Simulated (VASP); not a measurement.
Here is a VASP 6.6.1 calculation.

The input INCAR:

```
SYSTEM = Zr
PREC = Accurate
ENCUT = 520
EDIFF = 1E-6
ISMEAR = 0
SIGMA = 0.1
LREAL = .False.
LASPH = .True.
NELM = 100
ALGO = Fast
ISIF = 2
LWAVE = .False.
LCHARG = .False.
GGA = PE
NBANDS = 19
```

Contents of KPOINTS:

```
Automatic mesh
0
Gamma
  15 15 8
  0 0 0
```

File POSCAR:

```
Zr
1.0
    3.2319991287      0.0000000000      0.0000000000
   -1.6159995643      2.7989933505      0.0000000000
    0.0000000000      0.0000000000      5.1700557130
Zr
2
Direct
    0.3333333333      0.6666666667      0.2500000000
    0.6666666667      0.3333333333      0.7500000000
```

Potentials or basis: VASP PAW PBE potentials, release 64 (Zr_sv).

The run is started by

```bash
$ cat potpaw_PBE.64/Zr_sv/POTCAR > POTCAR
$ mpirun -np 1 vasp_std > vasp.out
```

Problem. What does it give for the pressure?

Solution. 0.0 GPa.

Problem. Predict the band gap on the k mesh.

Solution. Zero (bands 12 and 13 overlap by 1.18 eV).

Run time: the PBE single point behind this (2 atoms in its input) took 2 min (wall time) on one MPI rank of AMD EPYC 7R13 (Zen 3). The host was shared, so the time is rough.
